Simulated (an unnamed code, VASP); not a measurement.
One calculation of KMgF3, two programs

```xyz
5
Lattice="3.9859 0.0000 0.0000 0.0000 3.9859 0.0000 0.0000 0.0000 3.9859" Properties=species:S:1:pos:R:3 pbc="T T T"
K     1.9929    1.9929    1.9929
Mg    0.0000    0.0000    0.0000
F     0.0000    0.0000    1.9929
F     0.0000    1.9929    0.0000
F     1.9929    0.0000    0.0000
```

Alike in both runs: functional PBE0; k mesh 6 × 6 × 6; occupations fermi-dirac, width 0.05 eV; no spin polarisation.

|  | VASP | unnamed code |
| --- | --- | --- |
| version | VASP 6.6.1 | unnamed code |
| potentials or method | VASP PAW PBE potentials, release 64 (K_sv, Mg, F) | unnamed-code PAW |
| plane-wave cutoff (eV) | 520 | 420 |
| valence electrons in the cell | 32 | 40 |
| task | single point | band structure |

|  | VASP | unnamed code | unnamed code less VASP |
| --- | --- | --- | --- |
| gap on the k mesh at the Fermi level (eV) | 10.30 | 10.34 | +0.040 |
| least direct gap on the mesh (eV) | 10.60 | 10.64 | +0.039 |
| pressure (GPa) | 0.8 | 1.0 | +0.21 |

The functional is the same, so the differences come from potentials, cutoffs and numerics. VASP's potentials hold 32 valence electrons a cell and the unnamed code's 40, so a difference there can come from the potentials and not from the codes.

Time and hardware:

|  | VASP | unnamed code |
| --- | --- | --- |
| wall time | not given | 42 s |
| run on | 4 cores (one MPI rank each) | 2 threads |
| processor | Intel Xeon Platinum 8488C (Sapphire Rapids) | AMD EPYC 7R13 (Zen 3) |
| GPUs | none | 1 NVIDIA H100 GPU |
| launch command | `mpirun -np 4 vasp_std > vasp.out` | not recorded |

Each time is that of a single run on a host shared with other jobs, which can slow it. A run may also have computed things that aren't shown. The unnamed code was a development build.
